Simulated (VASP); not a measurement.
# MnNbB3 (P-6m2) in VASP: single point with PBE

Aim: the single point of MnNbB3 with PBE.

All numbers are computed with VASP 6.6.1; they aren't measurements. Logs are shortened: lines on timing, memory, paths and dates and some standing lists are left out, and cuts for length are marked.

### 1 The cell of the first run

The structure is hexagonal, space group P-6m2 (No. 187). The conventional cell has a = 3.423 Å, b = 3.423 Å, c = 4.590 Å, α = 90.00°, β = 90.00°, γ = 120.00°. Mn (site symmetry -6m2) has 9 B at 1.98 to 2.17 Å within 2.6 Å. Nb (site symmetry -6m2) has 8 B at 2.30 to 2.43 Å and 6 Mn at 3.03 Å within 3.1 Å. Within 2.5 Å of B (site symmetry 3m) lie 4 B at 1.78 to 2.17 Å and 3 Mn at 2.17 Å and 3 Nb at 2.43 Å. B (site symmetry -6m2) has 3 Mn at 1.98 Å and 6 B at 2.17 Å and 2 Nb at 2.30 Å within 2.6 Å.

The cell was generated, and may not be a known phase.

### 2 Single point, PBE, collinear spin, ferromagnetic start

File INCAR:

```
SYSTEM = MnNbB3
PREC     = Accurate       ! precision mode
ENCUT    = 500            ! plane-wave cutoff, eV
EDIFF    = 1E-6           ! SCF threshold, eV
ISMEAR   = 0              ! smearing method
SIGMA    = 0.1            ! smearing width, eV
LREAL    = .FALSE.        ! projectors in reciprocal space
LASPH    = .TRUE.         ! aspherical terms in the spheres
NELM     = 200            ! most SCF steps
ALGO     = Normal         ! electronic algorithm
ISIF     = 2              ! what is computed and relaxed
LWAVE    = .FALSE.        ! write WAVECAR
LCHARG   = .FALSE.        ! write CHGCAR
ISPIN    = 2              ! spin polarisation
MAGMOM   = 0.3 0 0 0 0    ! initial moments
LORBIT   = 11             ! projections on sites
LMAXMIX  = 4              ! l up to which the mixer works
GGA      = PE             ! functional
NBANDS   = 30             ! bands
GGA_COMPAT= .FALSE.
```

File KPOINTS:

```
regular mesh
0
G
  12 12 8
  0 0 0
```

File POSCAR:

```
MnNbB3
1.0
    3.4229377931      0.0000000000      0.0000000000
   -1.7114688966      2.9643510844      0.0000000000
    0.0000000000      0.0000000000      4.5902139178
Mn Nb B
1 1 3
Direct
    0.3333333333      0.6666666667      0.5000000000
    0.6666666667      0.3333333333      0.0000000000
    0.0000000000      0.0000000000      0.6937148391
    0.0000000000      0.0000000000      0.3062851609
    0.6666666667      0.3333333333      0.5000000000
```

Potentials or basis: VASP PAW PBE potentials, release 64 (Mn_pv, Nb_sv, B).

The run is started by

```
$ cat potpaw_PBE.64/Mn_pv/POTCAR potpaw_PBE.64/Nb_sv/POTCAR potpaw_PBE.64/B/POTCAR > POTCAR
$ mpirun -np 1 vasp_std > vasp.out
```

OUTCAR:

```text
SYSTEM = MnNbB3
   PREC = Accurate
   ENCUT = 500
   EDIFF = 1E-6
   ISMEAR = 0
   LREAL = .FALSE.
   LASPH = .TRUE.
   NELM = 200
   ISIF = 2
   ISPIN = 2
   LORBIT = 11
   GGA = PE

 ion  position               nearest neighbor table
   1  0.333  0.667  0.500-   5 1.98   5 1.98   5 1.98   3 2.17   4 2.17   4 2.17   3 2.17   4 2.17
                             3 2.17   2 3.03   2 3.03   2 3.03   2 3.03   2 3.03   2 3.03
   2  0.667  0.333  0.000-   5 2.30   5 2.30   3 2.43   4 2.43   3 2.43   4 2.43   3 2.43   4 2.43
                             1 3.03   1 3.03   1 3.03   1 3.03   1 3.03   1 3.03
   3  0.000  0.000  0.694-   4 1.78   1 2.17   5 2.17   5 2.17   1 2.17   5 2.17   1 2.17   2 2.43
                             2 2.43   2 2.43
   4  0.000  0.000  0.306-   3 1.78   1 2.17   5 2.17   5 2.17   1 2.17   5 2.17   1 2.17   2 2.43
                             2 2.43   2 2.43
   5  0.667  0.333  0.500-   1 1.98   1 1.98   1 1.98   4 2.17   3 2.17   3 2.17   4 2.17   3 2.17
                             4 2.17   2 2.30   2 2.30

  LATTYP: Found a hexagonal cell.
 ALAT       =     3.4229377931
 C/A-ratio  =     1.3410158744

  Lattice vectors:

 A1 = (   3.4229377931,   0.0000000000,   0.0000000000)
 A2 = (  -1.7114688966,   2.9643510844,   0.0000000000)
 A3 = (   0.0000000000,   0.0000000000,   4.5902139178)

Analysis of symmetry for initial positions (statically):
=====================================================================
 Subroutine PRICEL returns:
 Original cell was already a primitive cell.

 Routine SETGRP: Setting up the symmetry group for a
 hexagonal supercell.

 Subroutine GETGRP returns: Found 12 space group operations
 (whereof 12 operations were pure point group operations)
 out of a pool of 24 trial point group operations.

The static configuration has the point symmetry D_3h.

Analysis of symmetry for dynamics (positions and initial velocities):
=====================================================================
 Subroutine PRICEL returns:
 Original cell was already a primitive cell.

 Routine SETGRP: Setting up the symmetry group for a
 hexagonal supercell.

 Subroutine GETGRP returns: Found 12 space group operations
 (whereof 12 operations were pure point group operations)
 out of a pool of 24 trial point group operations.

The dynamic configuration has the point symmetry D_3h.

Analysis of structural, dynamic, and magnetic symmetry:
=====================================================================
 Subroutine PRICEL returns:
 Original cell was already a primitive cell.

[... 145 lines left out ...]
 Gauss-broadening in eV      SIGMA  =   0.10
  energy-cutoff  :      500.00
  volume of cell :       46.58
 maximum number of plane-waves:      1205
 NGX is ok and might be reduce to    28

 number of electron      34.9999997 magnetization       0.0023803

 Free energy of the ion-electron system (eV)
  ---------------------------------------------------
  ext. energy  EPLUGINS =         0.00000000
  ---------------------------------------------------
  free energy    TOTEN  =       -39.62754605 eV

  energy without entropy =      -39.60785822  energy(sigma->0) =      -39.61770214

 E-fermi :  10.6737     XC(G=0): -12.9713

 val. band max:       10.6726646882   @ k =   0.3333   0.2500   0.2500
 cond. band min:      10.6737349494   @ k =   0.4167   0.0833   0.3750
 fundamental gap:      0.0010702612
 Fermi energy:        10.6736907707

 spin component 1

 k-point     1 :       0.0000    0.0000    0.0000
  band No.  band energies     occupation
      1     -44.6607      1.00000
      2     -37.4792      1.00000
      3     -37.3503      1.00000
      4     -37.3503      1.00000
      5     -20.8843      1.00000
      6     -20.5993      1.00000
[... 757 lines left out ...]
     28      19.0722      0.00000
     29      20.0323      0.00000

 [... further k-points ...]

 spin component 2

 k-point     1 :       0.0000    0.0000    0.0000
  band No.  band energies     occupation
      1     -44.6604      1.00000
      2     -37.4772      1.00000
      3     -37.3487      1.00000
      4     -37.3487      1.00000
      5     -20.8839      1.00000
      6     -20.5990      1.00000
[... 757 lines left out ...]
     28      19.0725      0.00000
     29      20.0327      0.00000

 [... further k-points ...]

 [bands above 29 left out]

------------------------ aborting loop because EDIFF is reached ----------------------------------------

  FORCE on cell =-STRESS in cart. coord.  units (eV):
  Direction    XX          YY          ZZ          XY          YZ          ZX
  --------------------------------------------------------------------------------------
  -------------------------------------------------------------------------------------
  Total       -0.0249447     -0.0249447     -0.0350720      0.0000000     -0.0000000     -0.0000000
  in kB       -0.8580799     -0.8580799     -1.2064507      0.0000000     -0.0000000     -0.0000000
  external PRESSURE =      -0.9742035 kB  Pullay stress =       0.0000000 kB

 VOLUME and BASIS-vectors are now :
 -----------------------------------------------------------------------------
  energy-cutoff  :      500.00
  volume of cell :       46.58
      direct lattice vectors                 reciprocal lattice vectors
     3.422937793  0.000000000  0.000000000     0.292146706  0.168670979  0.000000000
    -1.711468897  2.964351084  0.000000000     0.000000000  0.337341958  0.000000000
     0.000000000  0.000000000  4.590213918     0.000000000  0.000000000  0.217854771

 POSITION                                       TOTAL-FORCE (eV/Angst)
 -----------------------------------------------------------------------------------
     -0.00000      1.97623      2.29511         0.000000      0.000000     -0.000000
      1.71147      0.98812      0.00000        -0.000000      0.000000     -0.000000
      0.00000      0.00000      3.18430        -0.000000      0.000000      0.022542
      0.00000      0.00000      1.40591        -0.000000      0.000000     -0.022542
      1.71147      0.98812      2.29511         0.000000     -0.000000     -0.000000
 -----------------------------------------------------------------------------------
    total drift:                               -0.000003      0.000002     -0.000000

  FREE ENERGIE OF THE ION-ELECTRON SYSTEM (eV)
  ---------------------------------------------------
  free  energy   TOTEN  =       -39.6275460536 eV

  energy  without entropy=      -39.6078582192  energy(sigma->0) =      -39.61770214

 total charge

# of ion       s       p       d       tot
------------------------------------------
    1        0.384   6.491   5.487  12.362
    2        2.149   6.039   2.461  10.649
    3        0.669   1.163   0.000   1.833
    4        0.669   1.163   0.000   1.833
    5        0.684   1.211   0.000   1.895
--------------------------------------------------
tot          4.556  16.067   7.948  28.571

 magnetization (x)

# of ion       s       p       d       tot
------------------------------------------
    1        0.000   0.000   0.001   0.001
    2        0.000  -0.000   0.000   0.000
    3       -0.000   0.000   0.000   0.000
    4       -0.000   0.000   0.000   0.000
    5       -0.000   0.000   0.000   0.000
--------------------------------------------------
tot          0.000   0.000   0.002   0.002
```

OSZICAR:

```text
N       E                     dE             d eps       ncg     rms          rms(c)
DAV:   1     0.350757715068E+03    0.35076E+03   -0.17703E+04 11400   0.126E+03
DAV:   2    -0.217990329563E+02   -0.37256E+03   -0.35511E+03 11548   0.433E+02
DAV:   3    -0.461631961662E+02   -0.24364E+02   -0.23423E+02 17854   0.105E+02
DAV:   4    -0.474347978227E+02   -0.12716E+01   -0.12579E+01 17138   0.178E+01
DAV:   5    -0.474513076336E+02   -0.16510E-01   -0.16498E-01 15768   0.190E+00    0.293E+01
DAV:   6    -0.519101746317E+02   -0.44589E+01   -0.80051E+01 13196   0.789E+01    0.382E+01
DAV:   7    -0.410440248891E+02    0.10866E+02   -0.40818E+01 13876   0.790E+01    0.114E+01
DAV:   8    -0.396595607506E+02    0.13845E+01   -0.66454E+00 15798   0.178E+01    0.357E+00
DAV:   9    -0.396359245015E+02    0.23636E-01   -0.42585E-01 13162   0.457E+00    0.213E+00
DAV:  10    -0.396336001877E+02    0.23243E-02   -0.13145E-01 15540   0.306E+00    0.111E+00
DAV:  11    -0.396278152964E+02    0.57849E-02   -0.16074E-02 15660   0.115E+00    0.420E-01
DAV:  12    -0.396276917276E+02    0.12357E-03   -0.15135E-03 15800   0.280E-01    0.189E-01
DAV:  13    -0.396275559194E+02    0.13581E-03   -0.31139E-04 16986   0.150E-01    0.571E-02
DAV:  14    -0.396275474287E+02    0.84907E-05   -0.23787E-05 15336   0.349E-02    0.302E-02
DAV:  15    -0.396275460763E+02    0.13524E-05   -0.49578E-06 13112   0.186E-02    0.630E-03
DAV:  16    -0.396275460536E+02    0.22685E-07   -0.32414E-07  7452   0.501E-03
   1 F= -.39627546E+02 E0= -.39617702E+02  d E =-.196878E-01  mag=     0.0017
```

stdout:

```text
POSCAR found type information on POSCAR MnNbB
 POSCAR found :  3 types and       5 ions
 scaLAPACK will be used
 LDA part: xc-table for (Slater+PW92), standard interpolation
 POSCAR, INCAR and KPOINTS ok, starting setup
 FFT: planning ... GRIDC
 FFT: planning ... GRID_SOFT
 FFT: planning ... GRID
 WAVECAR not read
 entering main loop
```

Run time: 9.8 min. Hardware: 1 thread of Intel Xeon 8259CL, shared host; peak memory 0.33 GiB.

What came out:

- Free energy: -39.6275 eV
- Pressure: -0.1 GPa
- Largest force: 0.023 eV/Å
- Net moment: 0.00 μB per cell
- Valence electrons inside the program's atomic spheres: Mn 12.36; Nb 10.65; B 1.83, 1.90 (each value once)

Forces in eV/Å, atoms in the order of the input:
```
Mn   0.000  0.000  0.000
Nb   0.000  0.000  0.000
B    0.000  0.000  0.023
B    0.000  0.000 -0.023
B    0.000  0.000  0.000
```
